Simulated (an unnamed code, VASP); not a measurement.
**One calculation of LaRe, two programs**

File INCAR:

```
ALGO     = Fast           # electronic algorithm
EDIFF    = 1E-6           # SCF threshold, eV
ENCUT    = 520            # plane-wave cutoff, eV
GGA      = PE             # functional
ISIF     = 2              # what is computed and relaxed
ISMEAR   = 0              # smearing method
LASPH    = True           # aspherical terms in the spheres
LCHARG   = False          # write CHGCAR
LREAL    = False          # projectors in reciprocal space
LWAVE    = False          # write WAVECAR
NBANDS   = 16             # bands
NELM     = 80             # most SCF steps
PREC     = Accurate       # precision mode
SIGMA    = 0.05           # smearing width, eV
```

The input KPOINTS:

```
k-points
0
Gamma
  10 10 10
```

File POSCAR:

```
LaRe
1.0
    3.5373252036      0.0006445242     -0.0103533618
    0.0006445242      3.5678648070      0.0151056149
   -0.0103533618      0.0151056149      3.5738020296
La Re
1 1
Direct
   -0.0060738163     -0.0050710481      0.0015199800
    0.5060738163      0.5050710481      0.4984800200
```

Input for the unnamed code:

```yaml
crystal:
  lattice:
    - [3.5373252036, 0.0006445242, -0.0103533618]
    - [0.0006445242, 3.567864807, 0.0151056149]
    - [-0.0103533618, 0.0151056149, 3.5738020296]
  atoms:
    - { symbol: La, position: [-0.0060738163, -0.0050710481, 0.00151998] }
    - { symbol: Re, position: [0.5060738163, 0.5050710481, 0.49848002] }
basis:
  ecutwfc: 420
  ecutrho_ratio: 4
kpoints:
  mp_grid: { grid: [10, 10, 10] }
hamiltonian:
  xc: pbe
scf:
  occupations: { method: gaussian, width: 0.05 }
output:
  forces: true
  stress: true
  eigenvalues: true
```

Change from the starting cell: all atoms moved at random (sigma 0.06 Å), cell strained at random (1 %).

Alike in both runs: task single point; functional PBE; k mesh 10 × 10 × 10; occupations gaussian, width 0.05 eV; no spin polarisation.

```csv
,VASP,unnamed code
version,VASP 6.6.1,unnamed code
potentials or method,"VASP PAW PBE potentials, release 64 (La, Re)","scalar-relativistic, plane waves, PAW"
plane-wave cutoff (eV),520,420
valence electrons in the cell,18,26
```

|  | VASP | unnamed code | unnamed code less VASP |
| --- | --- | --- | --- |
| gap on the k mesh at the Fermi level (eV) | none | none | - |
| pressure (GPa) | 2.0 | 2.0 | +0.01 |
| traceless stress, the component that is largest in VASP (GPa) | 0.22 | 0.21 | -0.009 |
| rms of the force components (eV/Å) | 0.119 | 0.116 | -0.0029 |

Atom by atom the forces differ by 0.003 eV/Å (rms over components). A gap of «none» marks a metal or a gap that the smearing closes. The functional is the same, so the differences come from potentials, cutoffs and numerics. VASP's potentials hold 18 valence electrons a cell and the unnamed code's 26, so a difference there can come from the potentials and not from the codes.

Spin-orbit coupling is off throughout.

Run times:

- unnamed code: 16 s of wall time on 2 threads of an Arm Neoverse V2, started by `dft run input.yaml --threads 2 --pin off --max-ram 2662MiB --backend cpu --events-out ev --progress --plain --runs-dir out`.

Each run was timed once on a host shared with other jobs, which can slow it. A run may also have computed things that aren't shown. The unnamed code was a development build. These times show the scale of the cost.
